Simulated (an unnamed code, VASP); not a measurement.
**One calculation of MgO, two programs**

```
Mg O
1.0
     0.00000    2.08044    2.08044
     2.08044    0.00000    2.08044
     2.08044    2.08044    0.00000
Mg O
1 1
Direct
  0.00000 0.00000 0.00000
  0.50000 0.50000 0.50000
```

Alike in both runs: functional LDA; k mesh 8 × 8 × 8; occupations gaussian, width 0.02 eV; no spin polarisation.

The unnamed code relaxed the structure, and its values are those at the end. VASP's run is a single point on that final structure, the one shown.

|  | VASP | unnamed code |
| --- | --- | --- |
| version | VASP 6.6.1 | unnamed code |
| potentials or method | VASP PAW LDA potentials, release 64 (Mg, O), cutoff 600 eV | scalar-relativistic, plane waves, PAW |
| valence electrons in the cell | 8 | 16 |

VASP gave:

```
gap on the k mesh at the Fermi level (eV) : 5.02
least direct gap on the mesh (eV)         : 5.02
pressure (GPa)                            : -2.2
```

Problem. Which values does the unnamed code return?

Solution. gap on the k mesh at the Fermi level (eV): 5.03; least direct gap on the mesh (eV): 5.03; pressure (GPa): 0.0.

LDA's correlation is that of Perdew and Zunger in VASP and of Perdew and Wang (1992) in the unnamed code. VASP's potentials hold 8 valence electrons a cell and the unnamed code's 16, so a difference there can come from the potentials and not from the codes.

How long it took:

- unnamed code: 1.5 s of wall time on 3 threads of an Intel Xeon at 2.3 GHz, started by `dft run input.yaml --threads 3 --pin off --max-ram 6144MiB --backend cpu --events-out ev --progress --plain --runs-dir out`.

Each run was timed once on a shared host, so it is rough. The unnamed code's time covers its whole relaxation, of 4 steps. The unnamed code was a development build. These times show the scale of the cost.
